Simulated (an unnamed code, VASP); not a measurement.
# AlCo3 in VASP and in the unnamed code

```
Co Al
1.0
     3.57495    0.00000    0.00000
     0.00000    3.57495    0.00000
     0.00000    0.00000    3.57495
Co Al
3 1
Direct
  0.98352 0.50168 0.50629
  0.51041 0.99543 0.50270
  0.49714 0.49754 0.00149
  0.99804 0.99910 0.01565
```

Change from the starting cell: atoms moved at random, drawn with an rms of 0.05 Å.

Alike in both runs: task single point; functional PBEsol; k mesh 8 × 8 × 8; occupations fermi-dirac, width 0.05 eV; collinear spin.

```csv
,VASP,unnamed code
version,VASP 6.6.1,unnamed code
potentials or method,"VASP PAW PBE potentials, release 64 (Co, Al), cutoff 520 eV","all-electron LAPW, scalar-relativistic"
```

The unnamed code gave:

```
gap on the k mesh at the Fermi level (eV)                     : none
pressure (GPa)                                                : -7.1
traceless stress, the component that is largest in VASP (GPa) : -0.23
rms of the force components (eV/Å)                            : 0.202
net moment per atom (μB)                                      : 0.96
size of the moment on the site where the two differ most (μB) : 0.07
```

What did VASP give for the same quantities?

gap on the k mesh at the Fermi level (eV): none; pressure (GPa): -7.2; traceless stress, the component that is largest in VASP (GPa): -0.23; rms of the force components (eV/Å): 0.200; net moment per atom (μB): 0.96; size of the moment on the site where the two differ most (μB): 0.04.

VASP's potentials were made for PBE, not for PBEsol. Site moments also hang on the region over which each program counts them. Atom by atom the forces differ by 0.004 eV/Å (rms over components). A gap of «none» marks a metal or a gap that the smearing closes. The unnamed code ran all-electron here, and VASP with PAW potentials.

Cost of the runs:

- unnamed code: 275 s of wall time on 4 threads of an Arm Neoverse V1, started by `dft run input.yaml --threads 4 --pin off --max-ram 12288MiB --backend cpu --events-out ev --progress --plain --runs-dir out`.

Each run was timed once on a shared host, so it is rough. A time includes anything else that the run computed. The unnamed code was a development build. These times show the scale of the cost.
